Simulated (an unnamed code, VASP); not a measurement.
**Al3Cu in VASP and in the unnamed code**

File POSCAR:

```
Al3Cu
1.0
    3.8891206689      0.1701490293      0.0000000000
    0.1701490293      3.8891206689      0.0000000000
    0.0000000000      0.0000000000      3.8891206689
Al Cu
3 1
Direct
    0.0000000000      0.5000000000      0.5000000000
    0.5000000000      0.0000000000      0.5000000000
    0.5000000000      0.5000000000      0.0000000000
    0.0000000000      0.0000000000      0.0000000000
```

The input INCAR.step1:

```
SYSTEM = Al3Cu
ALGO = Normal
EDIFF = 1E-4
ENCUT = 520
GGA = PE
ISMEAR = 0
LASPH = .True.
LCHARG = .False.
LREAL = .False.
LWAVE = .True.
NBANDS = 18
NELM = 80
PREC = Accurate
SIGMA = 0.15
```

File INCAR.step2:

```
SYSTEM = Al3Cu
ALGO = Normal
EDIFF = 1E-7
ENCUT = 520
ISIF = 2
ISMEAR = 0
ISTART = 1
LASPH = .True.
LCHARG = .False.
LMIXTAU = .True.
LREAL = .False.
LWAVE = .False.
METAGGA = R2SCAN
NBANDS = 18
NELM = 80
PREC = Accurate
SIGMA = 0.15
```

The input KPOINTS:

```
k-points
0
Gamma
  12 12 12
  0 0 0
```

Input for the unnamed code:

```yaml
crystal:
  lattice:
    - [3.8891206689, 0.1701490293, 0.0]
    - [0.1701490293, 3.8891206689, 0.0]
    - [0.0, 0.0, 3.8891206689]
  atoms:
    - { symbol: Al, position: [0.0, 0.5, 0.5] }
    - { symbol: Al, position: [0.5, 0.0, 0.5] }
    - { symbol: Al, position: [0.5, 0.5, 0.0] }
    - { symbol: Cu, position: [0.0, 0.0, 0.0] }
basis:
  ecutwfc: 500
kpoints:
  mp_grid: { grid: [12, 12, 12] }
hamiltonian:
  xc: r2scan
scf:
  occupations: { method: gaussian, width: 0.15 }
output:
  forces: true
  stress: true
  eigenvalues: true
```

Change from the starting cell: strain +0.0875 x Voigt [0, 0, 0, 0, 0, 1], atoms carried along.

Alike in both runs: task single point; functional r2SCAN; k mesh 12 × 12 × 12; occupations gaussian, width 0.15 eV; no spin polarisation.

```csv
,VASP,unnamed code
version,VASP 6.6.1,unnamed code
potentials or method,"VASP PAW PBE potentials, release 64 (Al, Cu)","scalar-relativistic, plane waves, PAW"
plane-wave cutoff (eV),520,500
valence electrons in the cell,20,28
```

The unnamed code gave:

* gap on the k mesh at the Fermi level (eV): none
* pressure (GPa): 0.8
* traceless stress, the component that is largest in VASP (GPa): -3.17

Problem. What did VASP give for the same quantities?

Solution. gap on the k mesh at the Fermi level (eV): none; pressure (GPa): 0.7; traceless stress, the component that is largest in VASP (GPa): -3.17.

VASP's potentials were made for PBE, not for r2SCAN. A gap of «none» marks a metal or a gap that the smearing closes. VASP's potentials hold 20 valence electrons a cell and the unnamed code's 28, so a difference there can come from the potentials and not from the codes.

Time and hardware:

- unnamed code: 76 s of wall time on 1 thread of an Intel Xeon at 2.5 GHz (Skylake/Cascade Lake), started by `dft run input.yaml --threads 1 --pin off --max-ram 2560MiB --backend cpu --events-out ev --progress --plain --runs-dir out`.

Each run was timed once on a host shared with other jobs, which can slow it. A time includes anything else that the run computed. The unnamed code was a development build. These times show the scale of the cost.
